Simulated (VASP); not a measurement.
# CeInPt2N (Pmmn) in VASP: single point with r2SCAN

Aim: the single point of CeInPt2N with r2SCAN.

Program: VASP 6.6.1. These are calculated values, not measurements. Logs are shortened: lines on timing, memory, paths and dates and some standing lists are left out, and cuts for length are marked.

## Step 1: The cell of the first run

The typed cell holds 10 atoms: a = 3.848 Å, b = 3.854 Å, c = 12.268 Å, α = 90.00°, β = 90.00°, γ = 90.00°.

## Step 2: Single point, r2SCAN

File POSCAR:

```
CeInPt2N
1.0
    3.8478564100      0.0000000000      0.0000000000
    0.0000000000      3.8536734000      0.0000000000
    0.0000000000      0.0000000000     12.2683770800
Ce In Pt N
2 2 4 2
Direct
    0.2500000000      0.2500000000      0.0987700000
    0.7500000000      0.7500000000      0.9012300000
    0.2500000000      0.2500000000      0.6079300000
    0.7500000000      0.7500000000      0.3920700000
    0.2500000000      0.2500000000      0.4081000000
    0.7500000000      0.7500000000      0.5919000000
    0.2500000000      0.2500000000      0.7956000000
    0.7500000000      0.7500000000      0.2044000000
    0.7500000000      0.2500000000      0.0000000000
    0.2500000000      0.7500000000      0.0000000000
```

File INCAR.step1:

```
SYSTEM = CeInPt2N
PREC     = Accurate       ! precision mode
ENCUT    = 520            ! plane-wave cutoff, eV
ISMEAR   = 1              ! smearing method
SIGMA    = 0.0403         ! smearing width, eV
LREAL    = .FALSE.        ! projectors in reciprocal space
LASPH    = .TRUE.         ! aspherical terms in the spheres
NELM     = 100            ! most SCF steps
NBANDS   = 61             ! bands
GGA      = PE             ! functional
ALGO     = Normal         ! electronic algorithm
EDIFF    = 1E-4           ! SCF threshold, eV
LWAVE    = .TRUE.         ! write WAVECAR
LCHARG   = .FALSE.        ! write CHGCAR
```

File INCAR.step2:

```
SYSTEM = CeInPt2N
PREC     = Accurate       ! precision mode
ENCUT    = 520            ! plane-wave cutoff, eV
EDIFF    = 1E-7           ! SCF threshold, eV
ISMEAR   = 1              ! smearing method
SIGMA    = 0.0403         ! smearing width, eV
LREAL    = .FALSE.        ! projectors in reciprocal space
LASPH    = .TRUE.         ! aspherical terms in the spheres
NELM     = 100            ! most SCF steps
ALGO     = Normal         ! electronic algorithm
ISIF     = 2              ! what is computed and relaxed
LWAVE    = .FALSE.        ! write WAVECAR
LCHARG   = .FALSE.        ! write CHGCAR
METAGGA  = R2SCAN         ! meta-GGA
LMIXTAU  = .TRUE.       
NBANDS   = 61             ! bands
ISTART   = 1
```

File KPOINTS:

```
regular mesh
0
G
  5 5 2
  0 0 0
```

Potentials or basis: VASP PAW PBE potentials, release 64 (Ce, In_d, Pt, N).

The run is started by

```sh
$ cat potpaw_PBE.64/Ce/POTCAR potpaw_PBE.64/In_d/POTCAR potpaw_PBE.64/Pt/POTCAR potpaw_PBE.64/N/POTCAR > POTCAR
$ cp INCAR.step1 INCAR
$ mpirun -np 1 vasp_std > vasp.out
$ cp INCAR.step2 INCAR
$ mpirun -np 1 vasp_std > vasp.out
```

OUTCAR:

```text
SYSTEM = CeInPt2N
   PREC = Accurate
   ENCUT = 520
   EDIFF = 1E-7
   ISMEAR = 1
   LREAL = .FALSE.
   LASPH = .TRUE.
   NELM = 100
   ISIF = 2
   METAGGA = R2SCAN
   ISTART = 1

 ion  position               nearest neighbor table
   1  0.250  0.250  0.099-   9 2.27   9 2.27  10 2.28  10 2.28   8 3.02   8 3.02   8 3.02   8 3.02

   2  0.750  0.750  0.901-  10 2.27  10 2.27   9 2.28   9 2.28   7 3.02   7 3.02   7 3.02   7 3.02

   3  0.250  0.250  0.608-   7 2.30   5 2.45   6 2.73   6 2.73   6 2.73   6 2.73   4 3.80   4 3.80
                             4 3.80   4 3.80
   4  0.750  0.750  0.392-   8 2.30   6 2.45   5 2.73   5 2.73   5 2.73   5 2.73   3 3.80   3 3.80
                             3 3.80   3 3.80
   5  0.250  0.250  0.408-   3 2.45   4 2.73   4 2.73   4 2.73   4 2.73
   6  0.750  0.750  0.592-   4 2.45   3 2.73   3 2.73   3 2.73   3 2.73
   7  0.250  0.250  0.796-   3 2.30   2 3.02   2 3.02   2 3.02   2 3.02
   8  0.750  0.750  0.204-   4 2.30   1 3.02   1 3.02   1 3.02   1 3.02
   9  0.750  0.250  0.000-   1 2.27   1 2.27   2 2.28   2 2.28
  10  0.250  0.750  0.000-   2 2.27   2 2.27   1 2.28   1 2.28

  LATTYP: Found a simple orthorhombic cell.
 ALAT       =     3.8478564100
 B/A-ratio  =     1.0015117482
 C/A-ratio  =     3.1883666574

  Lattice vectors:

 A1 = (   3.8478564100,   0.0000000000,   0.0000000000)
 A2 = (   0.0000000000,   3.8536734000,   0.0000000000)
 A3 = (   0.0000000000,   0.0000000000,  12.2683770800)

Analysis of symmetry for initial positions (statically):
=====================================================================
 Subroutine PRICEL returns:
 Original cell was already a primitive cell.

 Routine SETGRP: Setting up the symmetry group for a
 simple orthorhombic supercell.

 Subroutine GETGRP returns: Found  8 space group operations
 (whereof  2 operations were pure point group operations)
 out of a pool of  8 trial point group operations.

The static configuration has the point symmetry S_2 .
 The point group associated with its full space group is D_2h.

Analysis of symmetry for dynamics (positions and initial velocities):
=====================================================================
 Subroutine PRICEL returns:
 Original cell was already a primitive cell.

 Routine SETGRP: Setting up the symmetry group for a
 simple orthorhombic supercell.

 Subroutine GETGRP returns: Found  8 space group operations
 (whereof  2 operations were pure point group operations)
 out of a pool of  8 trial point group operations.
[... 119 lines left out ...]
   POTIM  = 0.5000    time-step for ionic-motion
   TEBEG  =    0.0;   TEEND  =   0.0 temperature during run
   PSTRESS=    0.0 pullay stress
   NELECT =     100.0000    total number of electrons
   NUPDOWN=      -1.0000    fix difference up-down
   EMIN   =  10.00;   EMAX   =-10.00  energy-range for DOS
   EFERMI =   0.00;   METHOD = LEGACY
   ISMEAR =     1;   SIGMA  =   0.04  broadening in eV -4-tet -1-fermi 0-gaus
   EFERMI_NEDOS =   21; number of points for ismear=-14 and -15
   IALGO  =     38    algorithm
   IMIX   =      4    mixing-type and parameters
     AMIX     =   0.40;   BMIX     =  1.00
     AMIX_MAG =   1.60;   BMIX_MAG =  1.00
  volume/ion in A,a.u.               =      18.19       122.77
  Fermi-wavevector in a.u.,A,eV,Ry     =   1.341059  2.534234 24.469250  1.798439
  Thomas-Fermi vector in A             =   2.469323
   LORBIT       =      0    0 simple, 1 ext, 2 COOP (PROOUT), +10 PAW based schemes
   METAGGA = R2SCAN    functional components
   LHFCALC =     F    Hartree Fock is set to
   AEXX    =    0.0000 exact exchange contribution
   IVDW    =     0    specifies the selected vdW correction
   LEPSILON=     F    determine dielectric tensor
   LRPA    =     F    only Hartree local field effects (RPA)
 non-spin polarized calculation
 Methfessel and Paxton  Order N= 1 SIGMA  =   0.04
  energy-cutoff  :      520.00
  volume of cell :      181.92
 maximum number of plane-waves:      4922
 NGX is ok and might be reduce to    30
   NGX = 15   NGY = 15   NGZ = 45

 number of electron      99.9999976 magnetization

 Free energy of the ion-electron system (eV)
  ---------------------------------------------------
  ext. energy  EPLUGINS =         0.00000000
  ---------------------------------------------------
  free energy    TOTEN  =      -335.68578515 eV

  energy without entropy =     -335.68547072  energy(sigma->0) =     -335.68568034

 E-fermi :   8.1470     XC(G=0): -12.3640

 val. band max:        8.0394699288   @ k =   0.4000   0.4000   0.0000
 cond. band min:       8.1590384037   @ k =   0.0000   0.4000   0.0000
 fundamental gap:      0.1195684749
 Fermi energy:         8.1470434735

 k-point     1 :       0.0000    0.0000    0.0000
  band No.  band energies     occupation
      1     -26.9230      2.00000
      2     -26.6915      2.00000
      3     -10.8728      2.00000
      4      -9.3227      2.00000
      5      -9.3210      2.00000
      6      -8.9257      2.00000
[... 1141 lines left out ...]
     60       9.4426      0.00000
     61       9.4596      0.00000

------------------------ aborting loop because EDIFF is reached ----------------------------------------

  FORCE on cell =-STRESS in cart. coord.  units (eV):
  Direction    XX          YY          ZZ          XY          YZ          ZX
  --------------------------------------------------------------------------------------
  -------------------------------------------------------------------------------------
  Total        6.0097391      5.9418713     27.9329484      0.0000000      0.0000000      0.0000000
  in kB       52.9279802     52.3302663    246.0064442      0.0000000      0.0000000      0.0000000
  external PRESSURE =     117.0882302 kB  Pullay stress =       0.0000000 kB

 VOLUME and BASIS-vectors are now :
 -----------------------------------------------------------------------------
  energy-cutoff  :      520.00
  volume of cell :      181.92
      direct lattice vectors                 reciprocal lattice vectors
     3.847856410  0.000000000  0.000000000     0.259884958  0.000000000  0.000000000
     0.000000000  3.853673400  0.000000000     0.000000000  0.259492670  0.000000000
     0.000000000  0.000000000 12.268377080     0.000000000  0.000000000  0.081510374

 POSITION                                       TOTAL-FORCE (eV/Angst)
 -----------------------------------------------------------------------------------
      0.96196      0.96342      1.21175         0.000000      0.000000     -0.362769
      2.88589      2.89026     11.05663         0.000000      0.000000      0.362769
      0.96196      0.96342      7.45831        -0.000000      0.000000     -2.470532
      2.88589      2.89026      4.81006         0.000000      0.000000      2.470532
      0.96196      0.96342      5.00672        -0.000000     -0.000000     -1.791971
      2.88589      2.89026      7.26165         0.000000     -0.000000      1.791971
      0.96196      0.96342      9.76072         0.000000      0.000000      3.899941
      2.88589      2.89026      2.50766         0.000000      0.000000     -3.899941
      2.88589      0.96342      0.00000         0.000000      0.000000     -0.010805
      0.96196      2.89026      0.00000        -0.000000      0.000000      0.010805
 -----------------------------------------------------------------------------------
    total drift:                                0.000000      0.000000      0.000000

  FREE ENERGIE OF THE ION-ELECTRON SYSTEM (eV)
  ---------------------------------------------------
  free  energy   TOTEN  =      -335.6857851481 eV

  energy  without entropy=     -335.6854707235  energy(sigma->0) =     -335.68568034
```

Wall time 19 min (1 thread of Intel Xeon Platinum 8488C (Sapphire Rapids), shared host); peak memory 0.44 GiB.

What came out:

* Free energy: -335.6858 eV
* Pressure: 11.7 GPa
* Largest force: 3.900 eV/Å
* Band gap on the k mesh: zero (band 50 reaches 8.44 eV, above the bottom of band 51 at 7.91 eV)

Forces in eV/Å, atoms in the order of the input:
```
Ce   0.000  0.000 -0.363
Ce   0.000  0.000  0.363
In   0.000  0.000 -2.471
In   0.000  0.000  2.471
Pt   0.000  0.000 -1.792
Pt   0.000  0.000  1.792
Pt   0.000  0.000  3.900
Pt   0.000  0.000 -3.900
N    0.000  0.000 -0.011
N    0.000  0.000  0.011
```

Stress tensor (GPa, compression positive):
```
 5.29  0.00  0.00
 0.00  5.23  0.00
 0.00  0.00 24.60
```

Caveat: the PAW data sets were made with another functional, which shifts forces and pressure a little; spin-orbit coupling is left out, which moves the levels of the heavy elements; the run has no spin polarisation; without U or exact exchange the f levels are misplaced, which can close gaps and shift moments and volumes. Spin polarisation is off, so any magnetic state and its effect on volume and gap are missing.
